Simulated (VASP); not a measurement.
Hg2O: relaxation of cell and atoms with PBE

Hg2O:

```
Hg O
1.0
     3.67031    0.00000    0.00000
    -1.83516    3.17859    0.00000
     0.00000    0.00000    4.66116
Hg O
2 1
Direct
  0.33333 0.66667 0.25000
  0.66667 0.33333 0.75000
  0.00000 0.00000 0.00000
```

The cell was generated, and may not be a known phase.

```yaml
Program: VASP 6.6.1
Task: relaxation of cell and atoms
Functional: PBE
Potentials_or_basis: VASP PAW PBE potentials, release 64 (Hg, O)
Cutoff: 600 eV
k_mesh: 4 × 4 × 3
Occupations: gaussian, width 0.15 eV
Spin: no spin polarisation
Dipole_correction: no
Further_INCAR_settings: ALGO = Normal; EDIFF = 1e-07; IBRION = 2; EDIFFG = -0.08; NSW = 36; ISIF = 3
```

```yaml
Relaxed_volume: 18.16 Å³/atom
Relaxed_cell: a = 3.536 Å, b = 3.536 Å, c = 5.031 Å, α = 90.00°, β = 90.00°, γ = 120.00°
Space_group_after_relaxing_to_0.1_Å: P-3m1 (No. 164)
Energy_gained_by_relaxing: 121.8 meV/atom
Ionic_steps: 10
Pressure_after_relaxing: 0.0 GPa
Largest_force_after_relaxing: 0.031 eV/Å
Band_gap_on_the_k_mesh: 0.30 eV (least direct gap 1.01 eV)
```

Forces in eV/Å, atoms in the order of the input:
```
Hg   0.000  0.000  0.031
Hg   0.000  0.000 -0.031
O    0.000  0.000  0.000
```

Stress tensor (GPa, compression positive):
```
 0.11  0.00  0.00
 0.00  0.11  0.00
 0.00  0.00 -0.09
```

The path:
```tsv
step	energy change (eV)	largest force (eV/Å)	pressure (GPa)	volume (Å³)
1	0.0000	1.6848	5.73	54.38
2	-0.1982	0.5653	-3.52	59.64
3	-0.1992	0.6316	-3.04	59.24
4	-0.2892	0.4060	-2.14	57.39
5	-0.3404	0.1216	-0.02	54.98
6	-0.3404	0.0946	-0.12	55.07
7	-0.3520	0.0488	0.09	54.81
8	-0.3641	0.0715	0.79	54.04
9	-0.3616	0.0368	-1.15	55.20
10	-0.3653	0.0309	0.04	54.47
```

Final structure:
```xyz
3
Lattice="3.5358 0.0000 0.0000 -1.7679 3.0621 0.0000 0.0000 0.0000 5.0306" Properties=species:S:1:pos:R:3 pbc="T T T"
Hg    0.0000    2.0414    1.4491
Hg    1.7679    1.0207    3.5815
O     0.0000    0.0000    0.0000
```

Levels at points of the mesh, in eV from the valence-band top:
| k point | band 13 | band 14 | band 15 | band 16 | band 17 | band 18 |
| --- | --- | --- | --- | --- | --- | --- |
| (0.00, 0.00, 0.00) | -2.87 | -0.57 | -0.57 | 3.37 | 3.84 | 10.24 |
| (0.50, 0.00, 0.00) | -1.67 | -1.40 | -0.23 | 0.78 | 3.81 | 7.46 |

It took 2.3 min on 1 thread of Intel(R) Xeon(R) Processor (Emerald Rapids), with other jobs on the host, peak memory 0.2 GiB.

Caveat: the k points lie up to 0.51 Å⁻¹ apart in the final cell; spin-orbit coupling is left out, which moves the levels of the heavy elements. A k mesh can miss the band edges.
